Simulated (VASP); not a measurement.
Wanted: the native input for a VASP 6.6.1 run.

```
Task                   : single point
Functional             : PBE
Dispersion             : D4
Potentials or basis    : VASP PAW PBE potentials, release 64 (Bi_d, Pt)
Cutoff                 : 520 eV
k mesh                 : 4 × 4 × 4
Occupations            : methfessel-paxton, width 0.05 eV
Spin                   : no spin polarisation
Dipole correction      : no
Further INCAR settings : ALGO = Normal; EDIFF = 1e-06; NBANDS = 30
```

The structure of BiPt3 lies in POSCAR:

```
BiPt3
1.0
    4.2532400000      0.0263300000     -0.0335900000
    0.0263300000      4.1907800000     -0.0181900000
   -0.0335900000     -0.0181900000      4.1584400000
Bi Pt
1 3
Direct
    0.9300000000      0.9932400000      0.9601700000
   -0.0030922227      0.4843835060      0.5018297133
    0.5310400000      0.0087000000      0.5046500000
    0.5212500000      0.5225600000      0.0232200000
```

One way to write it, as run:

INCAR

```
SYSTEM = BiPt3
  PREC = Accurate
  ENCUT = 520
  EDIFF = 1E-6
  ISMEAR = 1
  SIGMA = 0.05
  LREAL = .FALSE.
  LASPH = .TRUE.
  NELM = 80
  ALGO = Normal
  ISIF = 2
  LWAVE = .FALSE.
  LCHARG = .TRUE.
  GGA = PE
  IVDW = 13
  LELF = .TRUE.
  LVHAR = .TRUE.
  NBANDS = 30
```

KPOINTS

```
regular mesh
0
G
  4 4 4
  0 0 0
```

Potentials or basis: VASP PAW PBE potentials, release 64 (Bi_d, Pt).

Run with:

```bash
$ cat potpaw_PBE.64/Bi_d/POTCAR potpaw_PBE.64/Pt/POTCAR > POTCAR
$ mpirun -np 1 vasp_std > vasp.out
```

Results of the run:

| Quantity | Value |
| --- | --- |
| Pressure | 0.0 GPa |
| Largest force | 3.177 eV/Å |
| Dispersion energy per atom | -0.692 eV |

Caveat: the k points lie up to 0.38 Å⁻¹ apart; pairwise dispersion overbinds metals, which lowers pressure and volume; forces of over 1 eV/Å act on the atoms, so gaps and moduli don't describe the material at rest.

Wall time 21 s on 1 thread of Intel(R) Xeon(R) 6975P-C (Granite Rapids), with other jobs on the host, peak memory 0.22 GiB.
